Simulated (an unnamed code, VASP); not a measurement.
## Two plane-wave programs on Cl

INCAR

```
  ALGO = Normal
  EDIFF = 1E-6
  ENCUT = 520
  GGA = PE
  ISIF = 2
  ISMEAR = 0
  LASPH = T
  LCHARG = T
  LELF = T
  LREAL = F
  LVHAR = T
  LWAVE = F
  NBANDS = 22
  NELM = 80
  PREC = Accurate
  SIGMA = 0.02
```

The input KPOINTS:

```
k-points
0
Gamma
  8 8 4
```

Contents of POSCAR:

```
Cl
1.0
    3.9516821942     -2.1442788752      0.0000000000
    3.9516821942      2.1442788752      0.0000000000
    0.0000000000      0.0000000000      8.3460372886
Cl
4
Direct
    0.1132250956      0.8867749044      0.1065145955
    0.6132250956      0.3867749044      0.3934854045
    0.8867749044      0.1132250956      0.8934854045
    0.3867749044      0.6132250956      0.6065145955
```

Input for the unnamed code:

```yaml
crystal:
  lattice:
    - [3.9516821942, -2.1442788752, 0.0]
    - [3.9516821942, 2.1442788752, 0.0]
    - [0.0, 0.0, 8.3460372886]
  atoms:
    - { symbol: Cl, position: [0.1132250956, 0.8867749044, 0.1065145955] }
    - { symbol: Cl, position: [0.6132250956, 0.3867749044, 0.3934854045] }
    - { symbol: Cl, position: [0.8867749044, 0.1132250956, 0.8934854045] }
    - { symbol: Cl, position: [0.3867749044, 0.6132250956, 0.6065145955] }
basis:
  ecutwfc: 420
kpoints:
  mp_grid: { grid: [8, 8, 4] }
  band_path: { path: [VBM, CBM], npoints: 2 }
hamiltonian:
  xc: pbe
scf:
  occupations: { method: gaussian, width: 0.02 }
output:
  forces: true
  stress: true
  eigenvalues: true
checkpoint:
  read: start.run
  write: ck
  compress: false
  write_wavefunctions: false
  write_every: 100000
```

Alike in both runs: task single point; functional PBE; k mesh 8 × 8 × 4; occupations gaussian, width 0.02 eV; no spin polarisation.

|  | VASP | unnamed code |
| --- | --- | --- |
| version | VASP 6.6.1 | unnamed code |
| potentials or method | VASP PAW PBE potentials, release 64 (Cl) | scalar-relativistic, plane waves, PAW |
| plane-wave cutoff (eV) | 520 | 420 |
| valence electrons in the cell | 28 | 28 |

The unnamed code gave:

| Quantity | Value |
| --- | --- |
| gap on the k mesh at the Fermi level (eV) | 2.29 |
| least direct gap on the mesh (eV) | 2.29 |
| pressure (GPa) | 0.0 |
| traceless stress, the component that is largest in VASP (GPa) | -0.01 |
| rms of the force components (eV/Å) | 0.000 |

Task: What did VASP give for the same quantities?

Result: gap on the k mesh at the Fermi level (eV): 2.34; least direct gap on the mesh (eV): 2.34; pressure (GPa): -0.3; traceless stress, the component that is largest in VASP (GPa): -0.34; rms of the force components (eV/Å): 0.102.

Atom by atom the forces differ by 0.102 eV/Å (rms over components).

How long it took:

|  | unnamed code | VASP |
| --- | --- | --- |
| wall time | 16 s | not given |
| run on | 1 thread | 1 core |
| processor | Arm Neoverse V2 | Intel Xeon 6975P-C (Granite Rapids) |
| launch command | `dft run input.yaml --threads 1 --pin off --max-ram 2560MiB --backend cpu --events-out ev --progress --plain --runs-dir out` | `mpirun -np 1 vasp_std > vasp.out` |

Each run was timed once on a host shared with other jobs, which can slow it. A run may also have computed things that aren't shown. The unnamed code was a development build. These times show the scale of the cost.
